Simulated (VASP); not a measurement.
# C (Fd-3m) in VASP: a series of runs, part 2 of 2

VASP 6.6.1. Earlier steps stand in the parts before.

## Step 3: Single point, PBE (5.87 Å³/atom)

This run uses another cell than the first one, of 5.87 Å³/atom.

File INCAR:

```
PREC = Accurate ; ENCUT = 600
EDIFF = 1E-6 ; ISMEAR = 0
SIGMA = 0.02 ; LREAL = False
LASPH = True ; NELM = 120
ALGO = Normal ; ISIF = 2
LWAVE = False ; LCHARG = False
GGA = PE ; NBANDS = 11
GGA_COMPAT = False
```

File KPOINTS:

```
regular mesh
0
Gamma
  12 12 12
```

File POSCAR:

```
C
1.0
    0.0000000000      1.8034696894      1.8034696894
    1.8034696894      0.0000000000      1.8034696894
    1.8034696894      1.8034696894      0.0000000000
C
2
Direct
    0.0000000000      0.0000000000      0.0000000000
    0.2500000000      0.2500000000      0.2500000000
```

Potentials or basis: VASP PAW PBE potentials, release 64 (C).

Launch:

```console
> cat potpaw_PBE.64/C/POTCAR > POTCAR
> mpirun -np 1 vasp_std > vasp.out
```

OUTCAR:

```text
PREC = Accurate
   ENCUT = 600
   EDIFF = 1E-6
   ISMEAR = 0
   LREAL = False
   LASPH = True
   NELM = 120
   ISIF = 2
   GGA = PE

 ion  position               nearest neighbor table
   1  0.000  0.000  0.000-   2 1.56   2 1.56   2 1.56   2 1.56
   2  0.250  0.250  0.250-   1 1.56   1 1.56   1 1.56   1 1.56

  LATTYP: Found a face centered cubic cell.
 ALAT       =     3.6069393788

  Lattice vectors:

 A1 = (   0.0000000000,   1.8034696894,   1.8034696894)
 A2 = (   1.8034696894,   0.0000000000,   1.8034696894)
 A3 = (   1.8034696894,   1.8034696894,   0.0000000000)

Analysis of symmetry for initial positions (statically):
=====================================================================
 Subroutine PRICEL returns:
 Original cell was already a primitive cell.

 Routine SETGRP: Setting up the symmetry group for a
 face centered cubic supercell.

 Subroutine GETGRP returns: Found 48 space group operations
 (whereof 24 operations were pure point group operations)
 out of a pool of 48 trial point group operations.

The static configuration has the point symmetry T_d .
 The point group associated with its full space group is O_h .

Analysis of symmetry for dynamics (positions and initial velocities):
=====================================================================
 Subroutine PRICEL returns:
 Original cell was already a primitive cell.

 Routine SETGRP: Setting up the symmetry group for a
 face centered cubic supercell.

 Subroutine GETGRP returns: Found 48 space group operations
 (whereof 24 operations were pure point group operations)
 out of a pool of 48 trial point group operations.

The dynamic configuration has the point symmetry T_d .
 The point group associated with its full space group is O_h .

 Subroutine INISYM returns: Found 48 space group operations
 (whereof 24 operations are pure point group operations),
 and found     1 'primitive' translations

----------------------------------------------------------------------------------------

                                     Primitive cell

  volume of cell :      11.7316

  direct lattice vectors                    reciprocal lattice vectors
     0.000000000  1.803469689  1.803469689    -0.277243362  0.277243362  0.277243362
     1.803469689  0.000000000  1.803469689     0.277243362 -0.277243362  0.277243362
     1.803469689  1.803469689  0.000000000     0.277243362  0.277243362 -0.277243362

  length of vectors
     2.550491294  2.550491294  2.550491294     0.480199589  0.480199589  0.480199589

  position of ions in fractional coordinates (direct lattice)
     0.000000000  0.000000000  0.000000000
     0.250000000  0.250000000  0.250000000

  ion indices of the primitive-cell ions
   primitive index   ion index
                 1           1
                 2           2

----------------------------------------------------------------------------------------

 KPOINTS: regular mesh

Automatic generation of k-mesh.
 Grid dimensions read from file:
 generate k-points for:   12   12   12

 Generating k-lattice:

  Cartesian coordinates                     Fractional coordinates (reciprocal lattice)
[... 39 lines left out ...]
  0.500000  0.166667  0.000000     24.000000
 -0.416667  0.166667  0.000000     24.000000
 [... further k-points ...]
   k-points           NKPTS =     72   k-points in BZ     NKDIM =     72   number of bands    NBANDS=     11
   number of dos      NEDOS =    301   number of ions     NIONS =      2
   total plane-waves  NPLWV =   8000
   dimension x,y,z NGX =    20 NGY =   20 NGZ =   20
   dimension x,y,z NGXF=    40 NGYF=   40 NGZF=   40
   ions per type =               2
   NGX,Y,Z   is equivalent  to a cutoff of  13.04, 13.04, 13.04 a.u.
   NGXF,Y,Z  is equivalent  to a cutoff of  26.07, 26.07, 26.07 a.u.
 SYSTEM =  unknown system
   PREC   = accura    normal or accurate (medium, high low for compatibility)
   ISTART =      0    job   : 0-new  1-cont  2-samecut
   ICHARG =      2    charge: 1-file 2-atom 10-const
   ISPIN  =      1    spin polarized calculation?
   LNONCOLLINEAR =      F non collinear calculations
   LSORBIT =      F    spin-orbit coupling
   LASPH  =      T    aspherical Exc in radial PAW
   ENCUT  =  600.0 eV  44.10 Ry    6.64 a.u.   5.09  5.09  5.09*2*pi/ulx,y,z
   NELM   =    120;   NELMIN=  2; NELMDL= -5     # of ELM steps
   EDIFF  = 0.1E-05   stopping-criterion for ELM
   LREAL  =      F    real-space projection
   EDIFFG = 0.1E-04   stopping-criterion for IOM
   NSW    =      0    number of steps for IOM
   IBRION =     -1    ionic relax: 0-MD 1-quasi-New 2-CG
   NFREE  =      0    steps in history (QN), initial steepest desc. (CG)
   ISIF   =      2    stress and relaxation
   ISYM   =      2    0-nonsym 1-usesym 2-fastsym
   POTIM  = 0.5000    time-step for ionic-motion
   TEBEG  =    0.0;   TEEND  =   0.0 temperature during run
   PSTRESS=    0.0 pullay stress
   NELECT =       8.0000    total number of electrons
   NUPDOWN=      -1.0000    fix difference up-down
   EMIN   =  10.00;   EMAX   =-10.00  energy-range for DOS
   EFERMI =   0.00;   METHOD = LEGACY
   ISMEAR =     0;   SIGMA  =   0.02  broadening in eV -4-tet -1-fermi 0-gaus
   EFERMI_NEDOS =   21; number of points for ismear=-14 and -15
   IALGO  =     38    algorithm
   IMIX   =      4    mixing-type and parameters
     AMIX     =   0.40;   BMIX     =  1.00
     AMIX_MAG =   1.60;   BMIX_MAG =  1.00
  volume/ion in A,a.u.               =       5.87        39.58
  Fermi-wavevector in a.u.,A,eV,Ry     =   1.440962  2.723024 28.250765  2.076373
  Thomas-Fermi vector in A             =   2.559648
   LORBIT       =      0    0 simple, 1 ext, 2 COOP (PROOUT), +10 PAW based schemes
   GGA     = PE    functional components
   LHFCALC =     F    Hartree Fock is set to
   AEXX    =    0.0000 exact exchange contribution
   IVDW    =     0    specifies the selected vdW correction
   LEPSILON=     F    determine dielectric tensor
   LRPA    =     F    only Hartree local field effects (RPA)
 non-spin polarized calculation
 Gauss-broadening in eV      SIGMA  =   0.02
  energy-cutoff  :      600.00
  volume of cell :       11.73
 maximum number of plane-waves:       403
   NGX = 11   NGY = 11   NGZ = 11

 number of electron       8.0000000 magnetization

 Free energy of the ion-electron system (eV)
  ---------------------------------------------------
  ext. energy  EPLUGINS =         0.00000000
  ---------------------------------------------------
  free energy    TOTEN  =       -18.17856312 eV

  energy without entropy =      -18.17856312  energy(sigma->0) =      -18.17856312

 E-fermi :   9.3697     XC(G=0): -13.0825

 val. band max:        9.2479021945   @ k =   0.0000   0.0000   0.0000
 cond. band min:      13.3258785919   @ k =   0.3333   0.3333   0.0000
 fundamental gap:      4.0779763973
 Fermi energy:         9.3696539082

 k-point     1 :       0.0000    0.0000    0.0000
  band No.  band energies     occupation
      1     -11.7820      2.00000
      2       9.2479      2.00000
      3       9.2479      2.00000
      4       9.2479      2.00000
      5      14.7459      0.00000
      6      14.7459      0.00000
      7      14.7459      0.00000
      8      21.8170      0.00000
      9      28.1191      0.00000
     10      35.4186      0.00000
     11      35.4186      0.00000
[... 309 lines left out ...]
 k-point    24 :      -0.4167    0.1667    0.0000
  band No.  band energies     occupation
      1      -5.7865      2.00000
      2      -2.9533      2.00000
      3       3.9134      2.00000
      4       5.7749      2.00000
      5      16.6369      0.00000
      6      19.2618      0.00000
      7      20.0253      0.00000
      8      24.2838      0.00000
      9      28.3155      0.00000
     10      33.0647      0.00000
     11      33.1907      0.00000

 [... further k-points ...]

------------------------ aborting loop because EDIFF is reached ----------------------------------------

  FORCE on cell =-STRESS in cart. coord.  units (eV):
  Direction    XX          YY          ZZ          XY          YZ          ZX
  --------------------------------------------------------------------------------------
  -------------------------------------------------------------------------------------
  Total       -0.8918156     -0.8918156     -0.8918156      0.0000000      0.0000000      0.0000000
  in kB     -121.7949039   -121.7949039   -121.7949039      0.0000000      0.0000000      0.0000000
  external PRESSURE =    -121.7949039 kB  Pullay stress =       0.0000000 kB

 VOLUME and BASIS-vectors are now :
 -----------------------------------------------------------------------------
  energy-cutoff  :      600.00
  volume of cell :       11.73
      direct lattice vectors                 reciprocal lattice vectors
     0.000000000  1.803469689  1.803469689    -0.277243362  0.277243362  0.277243362
     1.803469689  0.000000000  1.803469689     0.277243362 -0.277243362  0.277243362
     1.803469689  1.803469689  0.000000000     0.277243362  0.277243362 -0.277243362

 POSITION                                       TOTAL-FORCE (eV/Angst)
 -----------------------------------------------------------------------------------
      0.00000      0.00000      0.00000        -0.000000     -0.000000     -0.000000
      0.90173      0.90173      0.90173         0.000000      0.000000      0.000000
 -----------------------------------------------------------------------------------
    total drift:                                0.000000      0.000000      0.000000

  FREE ENERGIE OF THE ION-ELECTRON SYSTEM (eV)
  ---------------------------------------------------
  free  energy   TOTEN  =       -18.1785631247 eV

  energy  without entropy=      -18.1785631247  energy(sigma->0) =      -18.17856312
```

OSZICAR:

```text
N       E                     dE             d eps       ncg     rms          rms(c)
DAV:   1     0.277392075883E+01    0.27739E+01   -0.52576E+03  1603   0.802E+02
DAV:   2    -0.183070044069E+02   -0.21081E+02   -0.20445E+02  2187   0.132E+02
DAV:   3    -0.187522032856E+02   -0.44520E+00   -0.44411E+00  1842   0.151E+01
DAV:   4    -0.187529850196E+02   -0.78173E-03   -0.78171E-03  1701   0.798E-01
DAV:   5    -0.187529860129E+02   -0.99338E-06   -0.99340E-06  1787   0.275E-02    0.529E+00
DAV:   6    -0.183219726762E+02    0.43101E+00   -0.22476E-01  1635   0.332E+00    0.315E+00
DAV:   7    -0.181767708164E+02    0.14520E+00   -0.27877E-01  1683   0.374E+00    0.697E-01
DAV:   8    -0.181784992209E+02   -0.17284E-02   -0.81321E-03  1647   0.668E-01    0.424E-02
DAV:   9    -0.181785421862E+02   -0.42965E-04   -0.61838E-05  1879   0.635E-02    0.236E-02
DAV:  10    -0.181785630895E+02   -0.20903E-04   -0.16126E-05  1668   0.349E-02    0.510E-03
DAV:  11    -0.181785631247E+02   -0.35155E-07   -0.25217E-07  1408   0.457E-03
   1 F= -.18178563E+02 E0= -.18178563E+02  d E =-.157573E-20
```

stdout:

```text
POSCAR found type information on POSCAR C
 POSCAR found :  1 types and       2 ions
 scaLAPACK will be used
 LDA part: xc-table for (Slater+PW92), standard interpolation
 POSCAR, INCAR and KPOINTS ok, starting setup
 FFT: planning ... GRIDC
 FFT: planning ... GRID_SOFT
 FFT: planning ... GRID
 WAVECAR not read
 entering main loop
```

Wall time 7.5 s (1 thread of Intel Xeon 8481C, shared host); peak memory 0.12 GiB.

What came out:

```yaml
Free_energy: -18.1786 eV
Pressure: -12.2 GPa
Band_gap_on_the_k_mesh: 4.08 eV (least direct gap 5.50 eV)
```

Levels at points of the mesh, in eV from the valence-band top:
```
           k point  band 2  band 3  band 4  band 5  band 6  band 7
(0.00, 0.00, 0.00)    0.00    0.00    0.00    5.50    5.50    5.50
(0.50, 0.00, 0.00)  -13.01   -2.71   -2.71    8.32    8.32    8.40
(0.50, 0.50, 0.00)  -12.53   -6.10   -6.10    4.69    4.69   16.30
```

Caveat: the cell stands under tension. A k mesh can miss the band edges.
